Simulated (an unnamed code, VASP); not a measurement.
# Two plane-wave programs on Ti

File INCAR:

```
PREC = Accurate
ENCUT = 450
EDIFF = 1E-6
ISMEAR = 0
SIGMA = 0.1
LREAL = False
LASPH = True
NELM = 300
ALGO = Normal
ISIF = 2
LWAVE = False
LCHARG = True
LDIPOL = True
IDIPOL = 3
DIPOL = 0.5 0.5 0.500
GGA = PS
LVHAR = True
LVACPOTAV = True
NBANDS = 71
GGA_COMPAT = False
NELMDL = -8
AMIX = 0.1
BMIX = 1E-4
AMIX_MAG = 0.4
BMIX_MAG = 1E-4
KPAR = 4
```

Contents of KPOINTS:

```
Automatic mesh
0
Gamma
  9 9 1
```

Contents of POSCAR:

```
Ti
1.0
    4.5152900626      0.0000000000      0.0000000000
   -2.2576450313      3.9103558997      0.0000000000
    0.0000000000      0.0000000000     23.3963809492
Ti
10
Direct
    0.0000000000      0.0000000000      0.3205623988
    0.3333333333      0.6666666667      0.3803749325
    0.6666666667      0.3333333333      0.3803749325
    0.0000000000      0.0000000000      0.4401874663
    0.3333333333      0.6666666667      0.5000000000
    0.6666666667      0.3333333333      0.5000000000
    0.0000000000      0.0000000000      0.5598125337
    0.3333333333      0.6666666667      0.6196250675
    0.6666666667      0.3333333333      0.6196250675
    0.0000000000      0.0000000000      0.6794376012
```

Input for the unnamed code:

```yaml
crystal:
  lattice:
    - [4.5152900626, 0.0, 0.0]
    - [-2.2576450313, 3.9103558997, 0.0]
    - [0.0, 0.0, 23.3963809492]
  atoms:
    - { symbol: Ti, position: [0.0, 0.0, 0.3205623988] }
    - { symbol: Ti, position: [0.3333333333, 0.6666666667, 0.3803749325] }
    - { symbol: Ti, position: [0.6666666667, 0.3333333333, 0.3803749325] }
    - { symbol: Ti, position: [0.0, 0.0, 0.4401874663] }
    - { symbol: Ti, position: [0.3333333333, 0.6666666667, 0.5] }
    - { symbol: Ti, position: [0.6666666667, 0.3333333333, 0.5] }
    - { symbol: Ti, position: [0.0, 0.0, 0.5598125337] }
    - { symbol: Ti, position: [0.3333333333, 0.6666666667, 0.6196250675] }
    - { symbol: Ti, position: [0.6666666667, 0.3333333333, 0.6196250675] }
    - { symbol: Ti, position: [0.0, 0.0, 0.6794376012] }
basis:
  ecutwfc: 420
kpoints:
  mp_grid: { grid: [9, 9, 1] }
hamiltonian:
  xc: pbesol
scf:
  occupations: { method: gaussian, width: 0.1 }
output:
  forces: true
  stress: true
  eigenvalues: true
  write_density: true
  write_potential: true
  elf: true
  volumetric_format: npy
efield:
  axis: 3
  dipole_correction: true
  ramp_width: 0.04
```

Alike in both runs: task single point; functional PBEsol; k mesh 9 × 9 × 1; occupations gaussian, width 0.1 eV; no spin polarisation.

```csv
,VASP,unnamed code
version,VASP 6.6.1,unnamed code
potentials or method,"VASP PAW PBE potentials, release 64 (Ti_sv)","scalar-relativistic, plane waves, PAW"
plane-wave cutoff (eV),450,420
valence electrons in the cell,120,120
```

|  | VASP | unnamed code | unnamed code less VASP |
| --- | --- | --- | --- |
| gap on the k mesh at the Fermi level (eV) | none | none | - |
| rms of the force components (eV/Å) | 0.356 | 0.354 | -0.0014 |
| work function, face that differs most (eV) | 3.22 | 3.23 | +0.001 |

VASP's potentials were made for PBE, not for PBEsol. Atom by atom the forces differ by 0.003 eV/Å (rms over components). A gap of «none» marks a metal or a gap that the smearing closes. The functional is the same, so the differences come from potentials, cutoffs and numerics. The unnamed code's warnings: xc potential rough in thin density.

Cost of the runs:

- unnamed code: 49 s of wall time on 1 thread (processor not recorded), started by `dft run input.yaml --threads 1 --pin off --max-ram 3072MiB --backend cpu --events-out ev --progress --plain --runs-dir out`.

Each time is that of a single run on a shared host, so it is rough. A time includes anything else that the run computed. The unnamed code was a development build.
